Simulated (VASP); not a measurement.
# Sn (C2/m) in VASP: single point with PBEsol

Aim: the single point of Sn with PBEsol.

All numbers are computed with VASP 6.6.1; they aren't measurements. Logs are shortened: lines on timing, memory, paths and dates and some standing lists are left out, and cuts for length are marked.

### 1 The cell of the first run

It takes space group C2/m (No. 12, monoclinic). Conventional cell: a = 6.659 Å, b = 5.880 Å, c = 3.199 Å, α = 90.00°, β = 117.99°, γ = 90.00°. Within 4.0 Å of Sn (site symmetry m) lie 10 Sn at 3.04 to 3.82 Å.

### 2 Single point, PBEsol (strain +0.0125 x Voigt [0, 0, 0, 0, 1, 0])

Input file INCAR:

```
PREC = Accurate ; ENCUT = 520
EDIFF = 1E-6 ; ISMEAR = 0
SIGMA = 0.15 ; LREAL = F
LASPH = T ; NELM = 60
ALGO = Fast ; ISIF = 2
LWAVE = F ; LCHARG = F
GGA = PS ; NBANDS = 21
```

Input file KPOINTS:

```
regular mesh
0
Gamma
  16 16 16
```

Input file POSCAR:

```
Sn
1.0
   -2.9301448179      2.9401404553      1.5809261111
    2.9501360927     -2.9401404553      1.6176778667
    2.9301448179      2.9401404553     -1.5809261111
Sn
2
Direct
    0.7500000000      0.2500000000      0.5000000000
    0.0000000000      0.0000000000      0.0000000000
```

Potentials or basis: VASP PAW PBE potentials, release 64 (Sn_d).

Launch:

```sh
$ cat potpaw_PBE.64/Sn_d/POTCAR > POTCAR
$ mpirun -np 1 vasp_std > vasp.out
```

OUTCAR:

```text
PREC = Accurate
   ENCUT = 520
   EDIFF = 1E-6
   ISMEAR = 0
   LREAL = F
   LASPH = T
   NELM = 60
   ISIF = 2
   GGA = PS

 ion  position               nearest neighbor table
   1  0.750  0.250  0.500-   2 3.04   2 3.05   2 3.05   2 3.06
   2  0.000  0.000  0.000-   1 3.04   1 3.05   1 3.05   1 3.06

  LATTYP: Found a base centered monoclinic cell.
 ALAT       =     6.6588515594
 B/A-ratio  =     0.8830773382
 C/A-ratio  =     0.4803630808
 COS(beta)  =    -0.4693248297

  Lattice vectors:

 A1 = (   2.9301448179,  -2.9401404553,  -1.5809261111)
 A2 = (   2.9301448179,   2.9401404553,  -1.5809261111)
 A3 = (   0.0199912748,   0.0000000000,   3.1986039778)

Analysis of symmetry for initial positions (statically):
=====================================================================
 Subroutine PRICEL returns:
 Original cell was already a primitive cell.

 Routine SETGRP: Setting up the symmetry group for a
 base centered monoclinic supercell.

 Subroutine GETGRP returns: Found  4 space group operations
 (whereof  2 operations were pure point group operations)
 out of a pool of  4 trial point group operations.

The static configuration has the point symmetry C_1h.
 The point group associated with its full space group is C_2h.

Analysis of symmetry for dynamics (positions and initial velocities):
=====================================================================
 Subroutine PRICEL returns:
 Original cell was already a primitive cell.

 Routine SETGRP: Setting up the symmetry group for a
 base centered monoclinic supercell.

 Subroutine GETGRP returns: Found  4 space group operations
 (whereof  2 operations were pure point group operations)
 out of a pool of  4 trial point group operations.

The dynamic configuration has the point symmetry C_1h.
 The point group associated with its full space group is C_2h.

 Subroutine INISYM returns: Found  4 space group operations
 (whereof  2 operations are pure point group operations),
 and found     1 'primitive' translations

----------------------------------------------------------------------------------------

                                     Primitive cell

  volume of cell :      55.2980

  direct lattice vectors                    reciprocal lattice vectors
    -2.930144818  2.940140455  1.580926111    -0.001954054  0.170059903  0.312648603
     2.950136093 -2.940140455  1.617677867     0.168112492  0.000000000  0.311585687
     2.930144818  2.940140455 -1.580926111     0.170066546  0.170059903 -0.001062916

  length of vectors
[... 76 lines left out ...]
   ISPIN  =      1    spin polarized calculation?
   LNONCOLLINEAR =      F non collinear calculations
   LSORBIT =      F    spin-orbit coupling
   LASPH  =      T    aspherical Exc in radial PAW
   ENCUT  =  520.0 eV  38.22 Ry    6.18 a.u.   8.26  8.31  8.26*2*pi/ulx,y,z
   NELM   =     60;   NELMIN=  2; NELMDL= -5     # of ELM steps
   EDIFF  = 0.1E-05   stopping-criterion for ELM
   LREAL  =      F    real-space projection
   EDIFFG = 0.1E-04   stopping-criterion for IOM
   NSW    =      0    number of steps for IOM
   IBRION =     -1    ionic relax: 0-MD 1-quasi-New 2-CG
   NFREE  =      0    steps in history (QN), initial steepest desc. (CG)
   ISIF   =      2    stress and relaxation
   ISYM   =      2    0-nonsym 1-usesym 2-fastsym
   POTIM  = 0.5000    time-step for ionic-motion
   TEBEG  =    0.0;   TEEND  =   0.0 temperature during run
   PSTRESS=    0.0 pullay stress
   NELECT =      28.0000    total number of electrons
   NUPDOWN=      -1.0000    fix difference up-down
   EMIN   =  10.00;   EMAX   =-10.00  energy-range for DOS
   EFERMI =   0.00;   METHOD = LEGACY
   ISMEAR =     0;   SIGMA  =   0.15  broadening in eV -4-tet -1-fermi 0-gaus
   EFERMI_NEDOS =   21; number of points for ismear=-14 and -15
   IALGO  =     68    algorithm
   IMIX   =      4    mixing-type and parameters
     AMIX     =   0.40;   BMIX     =  1.00
     AMIX_MAG =   1.60;   BMIX_MAG =  1.00
  volume/ion in A,a.u.               =      27.65       186.58
  Fermi-wavevector in a.u.,A,eV,Ry     =   1.304841  2.465792 23.165419  1.702610
  Thomas-Fermi vector in A             =   2.435750
   LORBIT       =      0    0 simple, 1 ext, 2 COOP (PROOUT), +10 PAW based schemes
   GGA     = PS    functional components
   LHFCALC =     F    Hartree Fock is set to
   AEXX    =    0.0000 exact exchange contribution
   IVDW    =     0    specifies the selected vdW correction
   LEPSILON=     F    determine dielectric tensor
   LRPA    =     F    only Hartree local field effects (RPA)
 non-spin polarized calculation
 RMM-DIIS sequential band-by-band and
 Gauss-broadening in eV      SIGMA  =   0.15
  energy-cutoff  :      520.00
  volume of cell :       55.30
 maximum number of plane-waves:      1506
 NGX is ok and might be reduce to    36

 number of electron      27.9999990 magnetization

 Free energy of the ion-electron system (eV)
  ---------------------------------------------------
  ext. energy  EPLUGINS =         0.00000000
  ---------------------------------------------------
  free energy    TOTEN  =        -8.51956375 eV

  energy without entropy =       -8.50937619  energy(sigma->0) =       -8.51446997

 E-fermi :   7.5904     XC(G=0): -10.3640

 val. band max:        7.5902069545   @ k =   0.1875  -0.1250   0.0625
 cond. band min:       7.5911722883   @ k =   0.1250   0.1875   0.0000
 fundamental gap:      0.0009653338
 Fermi energy:         7.5903601019

 k-point     1 :       0.0000    0.0000    0.0000
  band No.  band energies     occupation
      1     -13.9371      2.00000
      2     -13.8587      2.00000
      3     -13.8157      2.00000
      4     -13.8058      2.00000
      5     -13.6621      2.00000
      6     -13.6621      2.00000
[... 565 lines left out ...]
     20      17.2986      0.00000
     21      17.5023      0.00000

 [... further k-points ...]
[... 5 lines left out ...]
  --------------------------------------------------------------------------------------
  -------------------------------------------------------------------------------------
  Total       -0.4517959     -0.4592920     -0.6520738      0.0000000     -0.0000000     -0.1118615
  in kB      -13.0901061    -13.3072957    -18.8928593      0.0000000     -0.0000000     -3.2410188
  external PRESSURE =     -15.0967537 kB  Pullay stress =       0.0000000 kB

 VOLUME and BASIS-vectors are now :
 -----------------------------------------------------------------------------
  energy-cutoff  :      520.00
  volume of cell :       55.30
      direct lattice vectors                 reciprocal lattice vectors
    -2.930144818  2.940140455  1.580926111    -0.001954054  0.170059903  0.312648603
     2.950136093 -2.940140455  1.617677867     0.168112492  0.000000000  0.311585687
     2.930144818  2.940140455 -1.580926111     0.170066546  0.170059903 -0.001062916

 POSITION                                       TOTAL-FORCE (eV/Angst)
 -----------------------------------------------------------------------------------
      0.00500      2.94014      0.79965         0.022134      0.000000     -0.000397
      0.00000      0.00000      0.00000        -0.022134     -0.000000      0.000397
 -----------------------------------------------------------------------------------
    total drift:                               -0.000000      0.000000     -0.000000

  FREE ENERGIE OF THE ION-ELECTRON SYSTEM (eV)
  ---------------------------------------------------
  free  energy   TOTEN  =        -8.5195637465 eV

  energy  without entropy=       -8.5093761883  energy(sigma->0) =       -8.51446997
```

Run time: 11 min. Hardware: 1 thread of Intel Xeon 6975P-C (Granite Rapids), shared host; peak memory 1 GiB.

What came out:

| Item | Value |
| --- | --- |
| Free energy | -8.5196 eV |
| Pressure | -1.5 GPa |
| Largest force | 0.022 eV/Å |
| Band gap on the k mesh | zero (bands 14 and 15 overlap by 4.21 eV) |

Forces on the atoms (eV/Å):
```
Sn   0.022  0.000  0.000
Sn  -0.022  0.000  0.000
```

Stress tensor (GPa, compression positive):
```
-1.31  0.00 -0.32
 0.00 -1.33  0.00
-0.32  0.00 -1.89
```

Caveat: the cell differs from its parent crystal (strain +0.0125 x Voigt [0, 0, 0, 0, 1, 0]); the PAW data sets were made with another functional, which shifts forces and pressure a little; spin-orbit coupling is left out, which moves the levels of the heavy elements.
